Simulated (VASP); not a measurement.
# In2O3 (P-3m1) in VASP: dielectric tensor with PBE

Aim: the dielectric tensor of In2O3 with PBE.

Program: VASP 6.6.1. These are calculated values, not measurements. Logs are shortened: lines on timing, memory, paths and dates and some standing lists are left out, and cuts for length are marked.

**1. The cell of the first run**

It takes space group P-3m1 (No. 164, trigonal). Conventional cell: a = 3.420 Å, b = 3.420 Å, c = 6.096 Å, α = 90.00°, β = 90.00°, γ = 120.00°. In (site symmetry 3m) has 7 O at 2.08 to 2.54 Å within 2.8 Å. Within 3.2 Å of O (site symmetry -3m) lie 6 In at 2.45 Å and 6 O at 2.89 Å. O (site symmetry 3m) has 4 In at 2.08 to 2.54 Å and 6 O at 2.73 to 2.89 Å within 2.9 Å.

**2. Dielectric tensor, PBE**

INCAR reads:

```
  PREC = Accurate
  ENCUT = 520
  EDIFF = 1E-8
  ISMEAR = 0
  SIGMA = 0.01
  LREAL = False
  LASPH = True
  NELM = 60
  ALGO = Normal
  ISIF = 2
  LWAVE = False
  LCHARG = False
  GGA = PE
  LEPSILON = True
```

KPOINTS reads:

```
regular mesh
0
Gamma
  9 9 4
```

POSCAR reads:

```
In2O3
1.0
    3.4198147543      0.0000000000      0.0000000000
   -1.7099073772      2.9616464535      0.0000000000
    0.0000000000      0.0000000000      6.0963728731
In O
2 3
Direct
    0.3333333333      0.6666666667      0.2370774608
    0.6666666667      0.3333333333      0.7629225392
    0.0000000000      0.0000000000      0.0000000000
    0.3333333333      0.6666666667      0.6542361063
    0.6666666667      0.3333333333      0.3457638937
```

Potentials or basis: VASP PAW PBE potentials, release 64 (In_d, O).

Command:

```
> cat potpaw_PBE.64/In_d/POTCAR potpaw_PBE.64/O/POTCAR > POTCAR
> mpirun -np 1 vasp_std > vasp.out
```

OUTCAR:

```text
PREC = Accurate
   ENCUT = 520
   EDIFF = 1E-8
   ISMEAR = 0
   LREAL = False
   LASPH = True
   NELM = 60
   ISIF = 2
   GGA = PE
   LEPSILON = True

 ion  position               nearest neighbor table
   1  0.333  0.667  0.237-   5 2.08   5 2.08   5 2.08   3 2.45   3 2.45   3 2.45   4 2.54   2 3.50
                             2 3.50   2 3.50   2 3.76   2 3.76   2 3.76
   2  0.667  0.333  0.763-   4 2.08   4 2.08   4 2.08   3 2.45   3 2.45   3 2.45   5 2.54   1 3.50
                             1 3.50   1 3.50   1 3.76   1 3.76   1 3.76
   3  0.000  0.000  0.000-   1 2.45   2 2.45   2 2.45   1 2.45   2 2.45   1 2.45
   4  0.333  0.667  0.654-   2 2.08   2 2.08   2 2.08   1 2.54
   5  0.667  0.333  0.346-   1 2.08   1 2.08   1 2.08   2 2.54

  LATTYP: Found a hexagonal cell.
 ALAT       =     3.4198147543
 C/A-ratio  =     1.7826617262

  Lattice vectors:

 A1 = (   3.4198147543,   0.0000000000,   0.0000000000)
 A2 = (  -1.7099073772,   2.9616464535,   0.0000000000)
 A3 = (   0.0000000000,   0.0000000000,   6.0963728731)

Analysis of symmetry for initial positions (statically):
=====================================================================
 Subroutine PRICEL returns:
 Original cell was already a primitive cell.

 Routine SETGRP: Setting up the symmetry group for a
 hexagonal supercell.

 Subroutine GETGRP returns: Found 12 space group operations
 (whereof 12 operations were pure point group operations)
 out of a pool of 24 trial point group operations.

The static configuration has the point symmetry D_3d.

Analysis of symmetry for dynamics (positions and initial velocities):
=====================================================================
 Subroutine PRICEL returns:
 Original cell was already a primitive cell.

 Routine SETGRP: Setting up the symmetry group for a
 hexagonal supercell.

 Subroutine GETGRP returns: Found 12 space group operations
 (whereof 12 operations were pure point group operations)
 out of a pool of 24 trial point group operations.

The dynamic configuration has the point symmetry D_3d.

 Subroutine INISYM returns: Found 12 space group operations
 (whereof 12 operations are pure point group operations),
 and found     1 'primitive' translations

----------------------------------------------------------------------------------------

                                     Primitive cell

[... 869 lines left out ...]
    total drift:                                0.000000     -0.000000     -0.000000

  FREE ENERGIE OF THE ION-ELECTRON SYSTEM (eV)
  ---------------------------------------------------
  free  energy   TOTEN  =       -26.9852716033 eV

  energy  without entropy=      -26.9852716033  energy(sigma->0) =      -26.98527160

 HEAD OF MICROSCOPIC STATIC DIELECTRIC TENSOR (INDEPENDENT PARTICLE, excluding Hartree and local field effects)
 ------------------------------------------------------
           5.749178    -0.000000     0.000000
          -0.000000     5.749178     0.000000
           0.000000     0.000000     7.709937
 ------------------------------------------------------

 Free energy of the ion-electron system (eV)
  ---------------------------------------------------
  ---------------------------------------------------
  free energy    TOTEN  =        -0.84052473 eV

  energy without entropy =       -0.84052473

------------------------ aborting loop because EDIFF is reached ----------------------------------------

--------------------------------------- Ionic step        2  -------------------------------------------

------------------------ aborting loop because EDIFF is reached ----------------------------------------

--------------------------------------- Ionic step        3  -------------------------------------------

 Free energy of the ion-electron system (eV)
  ---------------------------------------------------
  ---------------------------------------------------
  free energy    TOTEN  =        -1.15203643 eV

  energy without entropy =       -1.15203643

------------------------ aborting loop because EDIFF is reached ----------------------------------------

 PIEZOELECTRIC TENSOR FIELD DIRECTION 3  (e Angst)
 -----------------------------------------------------------------------------
     0.01715  0.00000  0.00000           ( -0.00001  0.00000  0.00000)
    -0.00000  0.01715 -0.00000           (  0.00000 -0.00001  0.00000)
    -0.00000 -0.00000 -0.03304           (  0.00000  0.00000 -0.00001)

 PIEZOELECTRIC TENSOR FIELD DIRECTION 3  (C/m^2)
 -----------------------------------------------------------------------------
     0.00445  0.00000  0.00000
    -0.00000  0.00445 -0.00000
    -0.00000 -0.00000 -0.00857

 MACROSCOPIC STATIC DIELECTRIC TENSOR (including local field effects in DFT)
 ------------------------------------------------------
           5.647591    -0.000000     0.000000
          -0.000000     5.647591     0.000000
          -0.000000     0.000000     7.455331
 ------------------------------------------------------

 PIEZOELECTRIC TENSOR (including local field effects)  for field in x, y, z        (e  Angst)
          XX          YY          ZZ          XY          YZ          ZX
  --------------------------------------------------------------------------------
  x     0.00000     0.00000     0.00000     0.00000     0.00000     0.00000
  y     0.00000     0.00000     0.00000     0.00000     0.00000     0.00000
  z     0.00000     0.00000     0.00000     0.00000     0.00000     0.00000

 PIEZOELECTRIC TENSOR (including local field effects)  for field in x, y, z        (C/m^2)
          XX          YY          ZZ          XY          YZ          ZX
  --------------------------------------------------------------------------------
  x     0.00000     0.00000     0.00000     0.00000     0.00000     0.00000
  y     0.00000     0.00000     0.00000     0.00000     0.00000     0.00000
  z     0.00000     0.00000     0.00000     0.00000     0.00000     0.00000

 BORN EFFECTIVE CHARGES (including local field effects) (in |e|, cummulative output)
 ---------------------------------------------------------------------------------
 ion    1
    1     3.44429    -0.00000    -0.00000
    2    -0.00000     3.44429     0.00000
    3     0.00000     0.00000     3.31562
 ion    2
    1     3.44429    -0.00000     0.00000
    2    -0.00000     3.44429     0.00000
    3     0.00000     0.00000     3.31562
 ion    3
    1    -2.55360     0.00000    -0.00000
    2     0.00000    -2.55360    -0.00000
    3     0.00000     0.00000    -2.25925
 ion    4
    1    -2.16749     0.00000     0.00000
    2     0.00000    -2.16749     0.00000
    3    -0.00000    -0.00000    -2.18600
 ion    5
    1    -2.16749     0.00000     0.00000
    2     0.00000    -2.16749     0.00000
    3    -0.00000    -0.00000    -2.18600
```

stdout:

```text
POSCAR found type information on POSCAR InO
 POSCAR found :  2 types and       5 ions
 scaLAPACK will be used
 LDA part: xc-table for (Slater+PW92), standard interpolation
 POSCAR, INCAR and KPOINTS ok, starting setup
 FFT: planning ... GRIDC
 FFT: planning ... GRID_SOFT
 FFT: planning ... GRID
 WAVECAR not read
[... 38 lines left out ...]
 Linear response to external field (no local field effect), progress :
  Direction:   3
 dielectric tensor                  component  3 :    -0.361    -0.260     7.710
 Linear response to external field, progress :
  Direction:   1
 dielectric tensor                  component  1 :     5.648    -0.455    -0.077
 Linear response to external field, progress :
  Direction:   2
 dielectric tensor                  component  2 :    -0.455     5.648     0.000
 Linear response to external field, progress :
  Direction:   3
 dielectric tensor                  component  3 :    -0.356    -0.263     7.455
 Born effective charges drift removed
```

It took 38 min on 1 thread of Intel Xeon 8259CL, shared host; peak memory 0.51 GiB.

Results:

```
Band gap on the k mesh                  : 0.79 eV
Electronic dielectric tensor (diagonal) : 5.65, 5.65, 7.46
Born charges (mean of the diagonal)     : In +3.40; O -2.46, -2.17 (each value once) e
```

Electronic dielectric tensor:
```
5.65 0.00 0.00
0.00 5.65 0.00
0.00 0.00 7.46
```

Born effective charge tensors (e):
atom 1, In
```
3.44 0.00 0.00
0.00 3.44 0.00
0.00 0.00 3.32
```
atom 2, In
```
3.44 0.00 0.00
0.00 3.44 0.00
0.00 0.00 3.32
```
atom 3, O
```
-2.55  0.00  0.00
 0.00 -2.55  0.00
 0.00  0.00 -2.26
```
atom 4, O
```
-2.17  0.00  0.00
 0.00 -2.17  0.00
 0.00  0.00 -2.19
```
atom 5, O
```
-2.17  0.00  0.00
 0.00 -2.17  0.00
 0.00  0.00 -2.19
```

Caveat: semilocal functionals underestimate gaps, and a narrow one can read as zero; spin-orbit coupling is left out, which moves the levels of the heavy elements.
